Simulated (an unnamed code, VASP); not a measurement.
One calculation of NbRe2, two programs

File INCAR:

```
PREC = Accurate
ENCUT = 600
EDIFF = 1E-6
ISMEAR = 0
SIGMA = 0.1
LREAL = F
LASPH = T
NELM = 60
ALGO = Normal
ISIF = 3
LWAVE = F
LCHARG = F
GGA = PE
IBRION = 2
NSW = 90
EDIFFG = -0.04
```

KPOINTS

```
regular mesh
0
Gamma
  6 6 6
```

Contents of POSCAR:

```
NbRe2
1.0
    4.0765297188      0.0000000000      0.0000000000
   -2.0382648595      3.5303782958      0.0000000000
    0.0000000000      0.0000000000      2.8672850659
Nb Re
1 2
Direct
    0.0000000000      0.0000000000      0.0000000000
    0.3333333333      0.6666666667      0.5000000000
    0.6666666667      0.3333333333      0.5000000000
```

Input for the unnamed code:

```yaml
crystal:
  lattice:
    - [4.0765297188, 0.0, 0.0]
    - [-2.0382648595, 3.5303782958, 0.0]
    - [0.0, 0.0, 2.8672850659]
  atoms:
    - { symbol: Nb, position: [0.0, 0.0, 0.0] }
    - { symbol: Re, position: [0.3333333333, 0.6666666667, 0.5] }
    - { symbol: Re, position: [0.6666666667, 0.3333333333, 0.5] }
basis:
  ecutwfc: 420
kpoints:
  mp_grid: { grid: [6, 6, 6] }
hamiltonian:
  xc: pbe
scf:
  occupations: { method: gaussian, width: 0.1 }
  lower_state_search: "off"
output:
  forces: true
  stress: true
  eigenvalues: true
relax:
  adjacent_minimum: "off"
  f_tol: 0.04
  max_steps: 70
  cell: { stress_tol: 0.4 }
```

Alike in both runs: task relaxation of cell and atoms; functional PBE; k mesh 6 × 6 × 6; occupations gaussian, width 0.1 eV; no spin polarisation.

|  | VASP | unnamed code |
| --- | --- | --- |
| version | VASP 6.6.1 | unnamed code |
| potentials or method | VASP PAW PBE potentials, release 64 (Nb_sv, Re) | scalar-relativistic, plane waves, PAW |
| plane-wave cutoff (eV) | 600 | 420 |
| valence electrons in the cell | 27 | 43 |

|  | VASP | unnamed code | unnamed code less VASP |
| --- | --- | --- | --- |
| gap on the k mesh at the Fermi level, each at its own relaxed structure (eV) | none | none | - |
| relaxed volume (Å³/atom) | 16.20 | 16.25 | +0.049 |
| relaxed length of the cell vector where the two differ most in proportion (Å) | 2.603 | 2.606 | +0.0031 |

A gap of «none» marks a metal or a gap that the smearing closes. VASP's potentials hold 27 valence electrons a cell and the unnamed code's 43, so a difference there can come from the potentials and not from the codes.

The k mesh is coarse, so the values compare programs but aren't converged. Neither program's run includes spin-orbit coupling. Noted on VASP's run: the volume moved by over 15 %.

Wall times: PBE cell relaxation in the unnamed code, 12 s on one thread of Intel Xeon 6975P-C (Granite Rapids). Each time covers all that its run computed. The hosts were shared with other jobs. The unnamed code was a development build.
